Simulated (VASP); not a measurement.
A run of VASP 6.6.1:

The input INCAR:

```
SYSTEM = Rh
  PREC = Accurate
  ENCUT = 520
  EDIFF = 1E-8
  ISMEAR = -1
  SIGMA = 0.05
  LREAL = .FALSE.
  LASPH = .TRUE.
  NELM = 60
  ALGO = Normal
  ISIF = 2
  LWAVE = .FALSE.
  LCHARG = .FALSE.
  GGA = PE
  LEFG = .TRUE.
  NBANDS = 14
```

The input KPOINTS:

```
Automatic mesh
0
G
  16 16 16
  0 0 0
```

File POSCAR:

```
Rh
1.0
    0.0000000000      1.8894027281      1.8894027281
    1.8894027281      0.0000000000      1.8894027281
    1.8894027281      1.8894027281      0.0000000000
Rh
1
Direct
    0.0000000000      0.0000000000      0.0000000000
```

Potentials or basis: VASP PAW PBE potentials, release 64 (Rh_pv).

The run is started by

```sh
$ cat potpaw_PBE.64/Rh_pv/POTCAR > POTCAR
$ mpirun -np 1 vasp_std > vasp.out
```

Hardware: 1 thread of Intel(R) Xeon(R) Platinum 8259CL CPU @ 2.50GHz (Skylake/Cascade Lake) (shared host).

Problem. How long does it take, and how much memory?

Solution. It took 20 s on 1 thread of Intel(R) Xeon(R) Platinum 8259CL CPU @ 2.50GHz (Skylake/Cascade Lake), with other jobs on the host, peak memory 0.14 GiB. Counts: scf iterations 14, k points 145.
